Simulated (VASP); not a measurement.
Input of a VASP 6.6.1 run:

File INCAR:

```
PREC = Accurate ; ENCUT = 520
EDIFF = 1E-6 ; ISMEAR = 0
SIGMA = 0.1 ; LREAL = F
LASPH = T ; NELM = 120
ALGO = Normal ; ISIF = 2
LWAVE = F ; LCHARG = T
LDIPOL = T ; IDIPOL = 3
DIPOL = 0.5 0.5 0.343 ; GGA = PE
IVDW = 13 ; LELF = T
LVHAR = T ; LVACPOTAV = T
NBANDS = 40 ; GGA_COMPAT = F
NELMDL = -8
```

Contents of KPOINTS:

```
Automatic mesh
0
Gamma
  14 14 1
```

POSCAR

```
Cu5C2
1.0
    2.4600000000      0.0000000000      0.0000000000
    1.2300000000      2.1304224933      0.0000000000
    0.0000000000      0.0000000000     30.0000000000
Cu C
5 2
Direct
    0.6666666667      0.6666666667      0.1333333333
    0.3333333333      0.3333333333      0.2029040408
    0.0000000000      0.0000000000      0.2724747482
    0.6666666667      0.6666666667      0.3421130280
    0.3333333333      0.3333333333      0.4122077257
    0.3333333333      0.3333333333      0.5196765800
    0.0000000000      0.0000000000      0.5197056602
```

Potentials or basis: VASP PAW PBE potentials, release 64 (Cu, C).

The run is started by

```bash
$ cat potpaw_PBE.64/Cu/POTCAR potpaw_PBE.64/C/POTCAR > POTCAR
$ mpirun -np 1 vasp_std > vasp.out
```

(1) Estimate the largest force.

(2) Predict the dispersion energy per atom.

## Answers

(1) 0.102 eV/Å.

(2) -0.413 eV.

Timing: the PBE+D4 single point behind this (7 atoms in its input) took 20 min (wall time) on one MPI rank of Intel Xeon 8259CL. The host was shared with other jobs.
